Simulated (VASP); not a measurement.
# W (Im-3m) in VASP: single point with PBEsol

Aim: the single point of W with PBEsol.

All numbers are computed with VASP 6.6.1; they aren't measurements. Logs are shortened: lines on timing, memory, paths and dates and some standing lists are left out, and cuts for length are marked.

### 1 The cell of the first run

It takes space group Im-3m (No. 229, cubic). The conventional cell has a = 3.154 Å, b = 3.154 Å, c = 3.154 Å, α = 90.00°, β = 90.00°, γ = 90.00°. Within 3.6 Å of W (site symmetry m-3m) lie 14 W at 2.73 to 3.15 Å.

### 2 Single point, PBEsol

INCAR reads:

```
SYSTEM = W
PREC = Accurate
ENCUT = 500
EDIFF = 1E-6
ISMEAR = 0
SIGMA = 0.1
LREAL = .FALSE.
LASPH = .TRUE.
NELM = 120
ALGO = Normal
ISIF = 2
LWAVE = .FALSE.
LCHARG = .FALSE.
GGA = PS
NBANDS = 13
GGA_COMPAT = .FALSE.
```

KPOINTS reads:

```
Automatic mesh
0
G
  18 18 18
  0 0 0
```

POSCAR reads:

```
W
1.0
   -1.5771782828      1.5771782828      1.5771782828
    1.5771782828     -1.5771782828      1.5771782828
    1.5771782828      1.5771782828     -1.5771782828
W
1
Direct
    0.0000000000      0.0000000000      0.0000000000
```

Potentials or basis: VASP PAW PBE potentials, release 64 (W_sv).

The run is started by

```console
> cat potpaw_PBE.64/W_sv/POTCAR > POTCAR
> mpirun -np 1 vasp_std > vasp.out
```

OUTCAR:

```text
SYSTEM = W
   PREC = Accurate
   ENCUT = 500
   EDIFF = 1E-6
   ISMEAR = 0
   LREAL = .FALSE.
   LASPH = .TRUE.
   NELM = 120
   ISIF = 2
   GGA = PS

 ion  position               nearest neighbor table
   1  0.000  0.000  0.000-

  LATTYP: Found a body centered cubic cell.
 ALAT       =     3.1543565656

  Lattice vectors:

 A1 = (  -1.5771782828,   1.5771782828,   1.5771782828)
 A2 = (   1.5771782828,  -1.5771782828,   1.5771782828)
 A3 = (   1.5771782828,   1.5771782828,  -1.5771782828)

Analysis of symmetry for initial positions (statically):
=====================================================================
 Subroutine PRICEL returns:
 Original cell was already a primitive cell.

 Routine SETGRP: Setting up the symmetry group for a
 body centered cubic supercell.

 Subroutine GETGRP returns: Found 48 space group operations
 (whereof 48 operations were pure point group operations)
 out of a pool of 48 trial point group operations.

The static configuration has the point symmetry O_h .

Analysis of symmetry for dynamics (positions and initial velocities):
=====================================================================
 Subroutine PRICEL returns:
 Original cell was already a primitive cell.

 Routine SETGRP: Setting up the symmetry group for a
 body centered cubic supercell.

 Subroutine GETGRP returns: Found 48 space group operations
 (whereof 48 operations were pure point group operations)
 out of a pool of 48 trial point group operations.

The dynamic configuration has the point symmetry O_h .

 Subroutine INISYM returns: Found 48 space group operations
 (whereof 48 operations are pure point group operations),
 and found     1 'primitive' translations

----------------------------------------------------------------------------------------

                                     Primitive cell

  volume of cell :      15.6929

  direct lattice vectors                    reciprocal lattice vectors
    -1.577178283  1.577178283  1.577178283     0.000000000  0.317021865  0.317021865
     1.577178283 -1.577178283  1.577178283     0.317021865  0.000000000  0.317021865
     1.577178283  1.577178283 -1.577178283     0.317021865  0.317021865  0.000000000

  length of vectors
     2.731752918  2.731752918  2.731752918     0.448336620  0.448336620  0.448336620

  position of ions in fractional coordinates (direct lattice)
[... 83 lines left out ...]
   ISIF   =      2    stress and relaxation
   ISYM   =      2    0-nonsym 1-usesym 2-fastsym
   POTIM  = 0.5000    time-step for ionic-motion
   TEBEG  =    0.0;   TEEND  =   0.0 temperature during run
   PSTRESS=    0.0 pullay stress
   NELECT =      14.0000    total number of electrons
   NUPDOWN=      -1.0000    fix difference up-down
   EMIN   =  10.00;   EMAX   =-10.00  energy-range for DOS
   EFERMI =   0.00;   METHOD = LEGACY
   ISMEAR =     0;   SIGMA  =   0.10  broadening in eV -4-tet -1-fermi 0-gaus
   EFERMI_NEDOS =   21; number of points for ismear=-14 and -15
   IALGO  =     38    algorithm
   IMIX   =      4    mixing-type and parameters
     AMIX     =   0.40;   BMIX     =  1.00
     AMIX_MAG =   1.60;   BMIX_MAG =  1.00
  volume/ion in A,a.u.               =      15.69       105.90
  Fermi-wavevector in a.u.,A,eV,Ry     =   1.575978  2.978166 33.792866  2.483706
  Thomas-Fermi vector in A             =   2.676880
   LORBIT       =      0    0 simple, 1 ext, 2 COOP (PROOUT), +10 PAW based schemes
   GGA     = PS    functional components
   LHFCALC =     F    Hartree Fock is set to
   AEXX    =    0.0000 exact exchange contribution
   IVDW    =     0    specifies the selected vdW correction
   LEPSILON=     F    determine dielectric tensor
   LRPA    =     F    only Hartree local field effects (RPA)
 non-spin polarized calculation
 Gauss-broadening in eV      SIGMA  =   0.10
  energy-cutoff  :      500.00
  volume of cell :       15.69
 maximum number of plane-waves:       418
   NGX =  9   NGY =  9   NGZ =  9

 number of electron      14.0000005 magnetization

 Free energy of the ion-electron system (eV)
  ---------------------------------------------------
  ext. energy  EPLUGINS =         0.00000000
  ---------------------------------------------------
  free energy    TOTEN  =       -13.80148444 eV

  energy without entropy =      -13.79805098  energy(sigma->0) =      -13.79976771

 E-fermi :  11.4128     XC(G=0): -13.8180

 val. band max:       11.4043538632   @ k =  -0.1667   0.1667   0.0556
 cond. band min:      11.4136933699   @ k =  -0.2778   0.3333   0.2222
 fundamental gap:      0.0093395067
 Fermi energy:        11.4128289151

 k-point     1 :       0.0000    0.0000    0.0000
  band No.  band energies     occupation
      1     -62.7099      2.00000
      2     -26.2527      2.00000
      3     -26.2527      2.00000
      4     -26.2527      2.00000
      5       1.7117      2.00000
      6      10.1702      2.00000
      7      10.1702      2.00000
      8      10.1702      2.00000
      9      13.6814      0.00000
     10      13.6814      0.00000
     11      25.9851      0.00000
     12      25.9851      0.00000
     13      25.9851      0.00000
[... 354 lines left out ...]
  band No.  band energies     occupation
      1     -62.5689      2.00000
      2     -27.5080      2.00000
      3     -26.7234      2.00000
      4     -26.3199      2.00000
      5       5.5135      2.00000
      6       7.9557      2.00000
      7      10.8524      2.00000
      8      13.4623      0.00000
      9      14.8139      0.00000
     10      17.9567      0.00000
     11      22.4752      0.00000
     12      24.0562      0.00000
     13      28.3952      0.00000

 [... further k-points ...]

------------------------ aborting loop because EDIFF is reached ----------------------------------------

  FORCE on cell =-STRESS in cart. coord.  units (eV):
  Direction    XX          YY          ZZ          XY          YZ          ZX
  --------------------------------------------------------------------------------------
  -------------------------------------------------------------------------------------
  Total        0.0621908      0.0621908      0.0621908      0.0000000      0.0000000     -0.0000000
  in kB        6.3494273      6.3494273      6.3494273      0.0000000      0.0000000     -0.0000000
  external PRESSURE =       6.3494273 kB  Pullay stress =       0.0000000 kB

 VOLUME and BASIS-vectors are now :
 -----------------------------------------------------------------------------
  energy-cutoff  :      500.00
  volume of cell :       15.69
      direct lattice vectors                 reciprocal lattice vectors
    -1.577178283  1.577178283  1.577178283     0.000000000  0.317021865  0.317021865
     1.577178283 -1.577178283  1.577178283     0.317021865  0.000000000  0.317021865
     1.577178283  1.577178283 -1.577178283     0.317021865  0.317021865  0.000000000

 POSITION                                       TOTAL-FORCE (eV/Angst)
 -----------------------------------------------------------------------------------
      0.00000      0.00000      0.00000         0.000000     -0.000000     -0.000000
 -----------------------------------------------------------------------------------
    total drift:                                0.000000     -0.000000     -0.000000

  FREE ENERGIE OF THE ION-ELECTRON SYSTEM (eV)
  ---------------------------------------------------
  free  energy   TOTEN  =       -13.8014844400 eV

  energy  without entropy=      -13.7980509810  energy(sigma->0) =      -13.79976771
```

OSZICAR:

```text
N       E                     dE             d eps       ncg     rms          rms(c)
DAV:   1     0.823361275701E+02    0.82336E+02   -0.73260E+03  5094   0.120E+03
DAV:   2    -0.128847851079E+02   -0.95221E+02   -0.91544E+02  5700   0.310E+02
DAV:   3    -0.144802959331E+02   -0.15955E+01   -0.15896E+01  5555   0.392E+01
DAV:   4    -0.144864464280E+02   -0.61505E-02   -0.61503E-02  5615   0.270E+00
DAV:   5    -0.144864942068E+02   -0.47779E-04   -0.47777E-04  5675   0.225E-01    0.220E+01
DAV:   6    -0.139473005056E+02    0.53919E+00   -0.43133E-01  5260   0.871E+00    0.883E+00
DAV:   7    -0.138068022984E+02    0.14050E+00   -0.21622E-01  5645   0.583E+00    0.584E-01
DAV:   8    -0.138015033022E+02    0.52990E-02   -0.43839E-03  5160   0.887E-01    0.616E-02
DAV:   9    -0.138014855130E+02    0.17789E-04   -0.68061E-05  5793   0.974E-02    0.493E-02
DAV:  10    -0.138014842799E+02    0.12331E-05   -0.10133E-05  5485   0.440E-02    0.473E-03
DAV:  11    -0.138014844400E+02   -0.16006E-06   -0.19194E-07  3125   0.512E-03
   1 F= -.13801484E+02 E0= -.13799768E+02  d E =-.343346E-02
```

stdout:

```text
POSCAR found type information on POSCAR W
 POSCAR found :  1 types and       1 ions
 scaLAPACK will be used
 -----------------------------------------------------------------------------
|                                                                             |
|                                                                             |
|     You enforced a specific xc type in the INCAR file but a different       |
|     I HOPE YOU KNOW WHAT YOU ARE DOING!                                     |
|                                                                             |
 -----------------------------------------------------------------------------

 LDA part: xc-table for (Slater+PW92), standard interpolation
 POSCAR, INCAR and KPOINTS ok, starting setup
 FFT: planning ... GRIDC
 FFT: planning ... GRID_SOFT
 FFT: planning ... GRID
 WAVECAR not read
 entering main loop
```

Wall time 27 s (1 thread of Intel Xeon (Emerald Rapids), shared host); peak memory 0.15 GiB.

What came out:

* Free energy: -13.8015 eV
* Pressure: 0.6 GPa
* Band gap on the k mesh: zero (bands 7 and 8 overlap by 6.50 eV)

Caveat: the PAW data sets were made with another functional, which shifts forces and pressure a little; spin-orbit coupling is left out, which moves the levels of the heavy elements.
